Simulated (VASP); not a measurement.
# CoSiAs2S4 (I-42m) in VASP: single point with PBE

Aim: the single point of CoSiAs2S4 with PBE.

All numbers are computed with VASP 6.6.1; they aren't measurements. Logs are shortened: lines on timing, memory, paths and dates and some standing lists are left out, and cuts for length are marked.

## (1) The cell of the first run

Symmetry: I-42m, No. 121, tetragonal system. Conventional cell: a = 5.527 Å, b = 5.527 Å, c = 10.830 Å, α = 90.00°, β = 90.00°, γ = 90.00°. Within 3.3 Å of Co (site symmetry -42m) lie 4 S at 2.50 Å. Within 3.0 Å of Si (site symmetry -42m) lie 4 S at 2.24 Å. As (site symmetry -4) has 4 S at 2.39 Å within 3.2 Å. Within 3.0 Å of S (site symmetry m) lie 1 Si at 2.24 Å and 2 As at 2.39 Å and 1 Co at 2.50 Å.

## (2) Single point, PBE

Input file POSCAR:

```
CoSiAs2S4
1.0
    0.0000000000      5.5267780000      0.0000000000
    5.5267780000      0.0000000000      0.0000000000
    2.7633890000      2.7633890000     -5.4150750000
Co Si As S
1 1 2 4
Direct
    0.0000000000      0.0000000000      0.0000000000
    0.5000000000      0.5000000000      0.0000000000
    0.7500000000      0.2500000000      0.5000000000
    0.2500000000      0.7500000000      0.5000000000
    0.3931000000      0.3931000000      0.7534000000
    0.6069000000      0.1465000000      0.2466000000
    0.8535000000      0.8535000000      0.7534000000
    0.1465000000      0.6069000000      0.2466000000
```

Input file INCAR.step1:

```
ALGO     = Normal         # electronic algorithm
EDIFF    = 1E-6           # SCF threshold, eV
ENCUT    = 520            # plane-wave cutoff, eV
GGA      = PE             # functional
GGA_COMPAT= False        
ISIF     = 2              # what is computed and relaxed
ISMEAR   = 1              # smearing method
LASPH    = True           # aspherical terms in the spheres
LCHARG   = True           # write CHGCAR
LMAXMIX  = 4              # l up to which the mixer works
LORBIT   = 11             # projections on sites
LREAL    = False          # projectors in reciprocal space
LWAVE    = False          # write WAVECAR
NBANDS   = 34             # bands
NEDOS    = 2001           # points of the DOS
NELM     = 120            # most SCF steps
PREC     = Accurate       # precision mode
SIGMA    = 0.0716         # smearing width, eV
```

Input file KPOINTS.step1:

```
k-points
0
Gamma
  5 5 5
```

Input file INCAR.step2:

```
ALGO     = Normal         # electronic algorithm
EDIFF    = 1E-6           # SCF threshold, eV
ENCUT    = 520            # plane-wave cutoff, eV
GGA      = PE             # functional
GGA_COMPAT= False        
ICHARG   = 11             # starting density
ISIF     = 2              # what is computed and relaxed
ISMEAR   = -5             # smearing method
LASPH    = True           # aspherical terms in the spheres
LCHARG   = False          # write CHGCAR
LMAXMIX  = 4              # l up to which the mixer works
LORBIT   = 11             # projections on sites
LREAL    = False          # projectors in reciprocal space
LWAVE    = False          # write WAVECAR
NBANDS   = 34             # bands
NEDOS    = 1001           # points of the DOS
NELM     = 120            # most SCF steps
PREC     = Accurate       # precision mode
SIGMA    = 0.0716         # smearing width, eV
```

Input file KPOINTS.step2:

```
k-points
0
Gamma
  8 8 8
```

Potentials or basis: VASP PAW PBE potentials, release 64 (Co, Si, As, S).

Launch:

```console
$ cat potpaw_PBE.64/Co/POTCAR potpaw_PBE.64/Si/POTCAR potpaw_PBE.64/As/POTCAR potpaw_PBE.64/S/POTCAR > POTCAR
$ cp INCAR.step1 INCAR
$ cp KPOINTS.step1 KPOINTS
$ mpirun -np 1 vasp_std > vasp.out
$ cp INCAR.step2 INCAR
$ cp KPOINTS.step2 KPOINTS
$ mpirun -np 1 vasp_std > vasp.out
```

OUTCAR:

```text
EDIFF = 1E-6
   ENCUT = 520
   GGA = PE
   ICHARG = 11
   ISIF = 2
   ISMEAR = -5
   LASPH = True
   LORBIT = 11
   LREAL = False
   NELM = 120
   PREC = Accurate

 ion  position               nearest neighbor table
   1  0.000  0.000  0.000-   5 2.50   6 2.50   8 2.50   7 2.50
   2  0.500  0.500  0.000-   7 2.24   6 2.24   8 2.24   5 2.24
   3  0.750  0.250  0.500-   6 2.39   5 2.39   7 2.39   8 2.39
   4  0.250  0.750  0.500-   8 2.39   5 2.39   7 2.39   6 2.39
   5  0.393  0.393  0.753-   2 2.24   3 2.39   4 2.39   1 2.50
   6  0.607  0.147  0.247-   2 2.24   3 2.39   4 2.39   1 2.50
   7  0.853  0.853  0.753-   2 2.24   3 2.39   4 2.39   1 2.50
   8  0.147  0.607  0.247-   2 2.24   4 2.39   3 2.39   1 2.50

  LATTYP: Found a body centered tetragonal cell.
 ALAT       =     5.5267780000
 C/A-ratio  =     1.9595775332

  Lattice vectors:

 A1 = (  -2.7633890000,   2.7633890000,   5.4150750000)
 A2 = (   2.7633890000,  -2.7633890000,   5.4150750000)
 A3 = (   2.7633890000,   2.7633890000,  -5.4150750000)

Analysis of symmetry for initial positions (statically):
=====================================================================
 Subroutine PRICEL returns:
 Original cell was already a primitive cell.

 Routine SETGRP: Setting up the symmetry group for a
 body centered tetragonal supercell.

 Subroutine GETGRP returns: Found  8 space group operations
 (whereof  8 operations were pure point group operations)
 out of a pool of 16 trial point group operations.

The static configuration has the point symmetry D_2d.

Analysis of symmetry for dynamics (positions and initial velocities):
=====================================================================
 Subroutine PRICEL returns:
 Original cell was already a primitive cell.

 Routine SETGRP: Setting up the symmetry group for a
 body centered tetragonal supercell.

 Subroutine GETGRP returns: Found  8 space group operations
 (whereof  8 operations were pure point group operations)
 out of a pool of 16 trial point group operations.

The dynamic configuration has the point symmetry D_2d.

 Subroutine INISYM returns: Found  8 space group operations
 (whereof  8 operations are pure point group operations),
 and found     1 'primitive' translations

----------------------------------------------------------------------------------------

                                     Primitive cell

  volume of cell :     165.4050
[... 120 lines left out ...]
   IALGO  =     38    algorithm
   IMIX   =      4    mixing-type and parameters
     AMIX     =   0.40;   BMIX     =  1.00
     AMIX_MAG =   1.60;   BMIX_MAG =  1.00
  volume/ion in A,a.u.               =      20.68       139.53
  Fermi-wavevector in a.u.,A,eV,Ry     =   1.076278  2.033871 15.760650  1.158375
  Thomas-Fermi vector in A             =   2.212158
   LORBIT       =     11    0 simple, 1 ext, 2 COOP (PROOUT), +10 PAW based schemes
   GGA     = PE    functional components
   LHFCALC =     F    Hartree Fock is set to
   AEXX    =    0.0000 exact exchange contribution
   IVDW    =     0    specifies the selected vdW correction
   LEPSILON=     F    determine dielectric tensor
   LRPA    =     F    only Hartree local field effects (RPA)
 non-spin polarized calculation
 Fermi weights with tetrahedron method with Bloechl corrections
  energy-cutoff  :      520.00
  volume of cell :      165.40
 maximum number of plane-waves:      4476
 NGX is ok and might be reduce to    42

 number of electron      46.9999997 magnetization

 Free energy of the ion-electron system (eV)
  ---------------------------------------------------
  ext. energy  EPLUGINS =         0.00000000
  ---------------------------------------------------
  free energy    TOTEN  =       -34.42729117 eV

  energy without entropy =      -34.42729117  energy(sigma->0) =      -34.42729117

 E-fermi :   5.7787     XC(G=0):  -9.5812

 val. band max:        5.7714193328   @ k =  -0.2500  -0.2500   0.1250
 cond. band min:       5.7539718828   @ k =   0.0000   0.0000   0.5000
 fundamental gap:     -0.0174474500
 Fermi energy:         5.7786640999

 k-point     1 :       0.0000    0.0000    0.0000
  band No.  band energies     occupation
      1     -10.8519      2.00000
      2      -8.6906      2.00000
      3      -8.6620      2.00000
      4      -8.6620      2.00000
      5      -6.6833      2.00000
      6      -5.6911      2.00000
[... 877 lines left out ...]
     33       9.3942      0.00000
     34       9.5107      0.00000

 [... further k-points ...]

------------------------ aborting loop because EDIFF is reached ----------------------------------------

  FORCE on cell =-STRESS in cart. coord.  units (eV):
  Direction    XX          YY          ZZ          XY          YZ          ZX
  --------------------------------------------------------------------------------------
  -------------------------------------------------------------------------------------
  Total        5.0922115      5.0922115      3.9385683      0.0000000     -0.0000000      0.0000000
  in kB       49.3251599     49.3251599     38.1505191      0.0000000     -0.0000000      0.0000000
  external PRESSURE =      45.6002797 kB  Pullay stress =       0.0000000 kB

 VOLUME and BASIS-vectors are now :
 -----------------------------------------------------------------------------
  energy-cutoff  :      520.00
  volume of cell :      165.40
      direct lattice vectors                 reciprocal lattice vectors
     0.000000000  5.526778000  0.000000000     0.000000000  0.180937248  0.092334825
     5.526778000  0.000000000  0.000000000     0.180937248  0.000000000  0.092334825
     2.763389000  2.763389000 -5.415075000     0.000000000  0.000000000 -0.184669649

 POSITION                                       TOTAL-FORCE (eV/Angst)
 -----------------------------------------------------------------------------------
      0.00000      0.00000      0.00000         0.000000      0.000000      0.000000
      2.76339      2.76339      0.00000         0.000000      0.000000      0.000000
      2.76339      5.52678     -2.70754         0.000000      0.000000      0.000000
      5.52678      2.76339     -2.70754         0.000000      0.000000      0.000000
      4.25451      4.25451     -4.07972        -0.582660     -0.582660     -2.106449
      1.49112      4.03565     -1.33536        -0.582660      0.582660      2.106449
      6.79904      6.79904     -4.07972         0.582660      0.582660     -2.106449
      4.03565      1.49112     -1.33536         0.582660     -0.582660      2.106449
 -----------------------------------------------------------------------------------
    total drift:                                0.000005      0.000005      0.000002

  FREE ENERGIE OF THE ION-ELECTRON SYSTEM (eV)
  ---------------------------------------------------
  free  energy   TOTEN  =       -34.4272911711 eV

  energy  without entropy=      -34.4272911711  energy(sigma->0) =      -34.42729117

 total charge

# of ion       s       p       d       tot
------------------------------------------
    1        0.240   0.221   7.438   7.899
    2        0.793   0.743   0.000   1.536
    3        1.403   1.200   0.078   2.681
    4        1.403   1.200   0.078   2.681
    5        1.377   2.290   0.000   3.667
    6        1.377   2.290   0.000   3.667
    7        1.377   2.290   0.000   3.667
    8        1.377   2.290   0.000   3.667
--------------------------------------------------
tot          9.349  12.522   7.595  29.465
```

OUTCAR.step1:

```text
EDIFF = 1E-6
   ENCUT = 520
   GGA = PE
   ISIF = 2
   ISMEAR = 1
   LASPH = True
   LORBIT = 11
   LREAL = False
   NELM = 120
   PREC = Accurate
[... 908 lines left out ...]
  free  energy   TOTEN  =       -34.4417549697 eV

  energy  without entropy=      -34.4434976819  energy(sigma->0) =      -34.44233587

 total charge

# of ion       s       p       d       tot
------------------------------------------
    1        0.240   0.221   7.432   7.893
    2        0.793   0.745   0.000   1.537
    3        1.403   1.200   0.078   2.681
    4        1.403   1.200   0.078   2.681
    5        1.377   2.289   0.000   3.667
    6        1.377   2.289   0.000   3.667
    7        1.377   2.289   0.000   3.667
    8        1.377   2.289   0.000   3.667
--------------------------------------------------
tot          9.347  12.523   7.588  29.458
```

OSZICAR.step1:

```text
N       E                     dE             d eps       ncg     rms          rms(c)
DAV:   1     0.297280762047E+03    0.29728E+03   -0.18499E+04  1224   0.121E+03
DAV:   2    -0.116236702628E+01   -0.29844E+03   -0.27849E+03  1378   0.257E+02
DAV:   3    -0.339747014081E+02   -0.32812E+02   -0.31113E+02  1624   0.905E+01
DAV:   4    -0.352280588485E+02   -0.12534E+01   -0.12315E+01  1536   0.189E+01
DAV:   5    -0.352839258943E+02   -0.55867E-01   -0.55762E-01  1832   0.400E+00    0.268E+01
DAV:   6    -0.448694850163E+02   -0.95856E+01   -0.46126E+01  1668   0.597E+01    0.281E+01
DAV:   7    -0.340855147650E+02    0.10784E+02   -0.16821E+01  1418   0.101E+02    0.124E+01
DAV:   8    -0.358167856743E+02   -0.17313E+01   -0.88450E+00  1800   0.127E+01    0.203E+01
DAV:   9    -0.350245614094E+02    0.79222E+00   -0.70895E+00  1810   0.182E+01    0.853E+00
DAV:  10    -0.347464050035E+02    0.27816E+00   -0.23361E-01  1708   0.354E+00    0.681E+00
DAV:  11    -0.345189854296E+02    0.22742E+00   -0.17850E-01  1832   0.267E+00    0.380E+00
DAV:  12    -0.344569824867E+02    0.62003E-01   -0.76456E-02  1846   0.144E+00    0.179E+00
DAV:  13    -0.344449190286E+02    0.12063E-01   -0.13335E-02  1840   0.568E-01    0.809E-01
DAV:  14    -0.344425236892E+02    0.23953E-02   -0.20079E-03  1750   0.250E-01    0.414E-01
DAV:  15    -0.344421419855E+02    0.38170E-03   -0.29736E-04  1740   0.941E-02    0.287E-01
DAV:  16    -0.344417493509E+02    0.39263E-03   -0.95179E-04  1858   0.173E-01    0.447E-02
DAV:  17    -0.344417557408E+02   -0.63899E-05   -0.59309E-05  1388   0.317E-02    0.423E-02
DAV:  18    -0.344417549697E+02    0.77111E-06   -0.22345E-06  1042   0.923E-03
   1 F= -.34441755E+02 E0= -.34442336E+02  d E =0.174271E-02
```

It took 5.3 min on 1 thread of Intel Xeon (Emerald Rapids), shared host; peak memory 0.49 GiB.

Results:

| Item | Value |
| --- | --- |
| Valence electrons inside the program's atomic spheres | Co 7.90; Si 1.54; As 2.68; S 3.67 |

Levels at points of the mesh, in eV from the Fermi level:
```csv
k point,band 21,band 22,band 23,band 24,band 25,band 26,band 27,band 28
"(0.00, 0.00, 0.00)",-0.50,-0.35,-0.35,-0.07,0.35,0.35,0.92,1.63
"(0.50, 0.00, 0.00)",-0.58,-0.40,-0.25,0.12,0.13,0.89,1.14,1.51
"(0.50, 0.50, 0.00)",-0.55,-0.19,-0.14,-0.12,0.89,1.15,1.43,1.54
"(0.00, 0.00, 0.50)",-1.08,-1.02,-0.10,-0.08,-0.02,-0.02,0.84,1.72
```

Caveat: an odd number of electrons without spin polarisation forces a metal; a magnetic or distorted state may lie lower. Spin polarisation is off, so any magnetic state and its effect on volume and gap are missing.
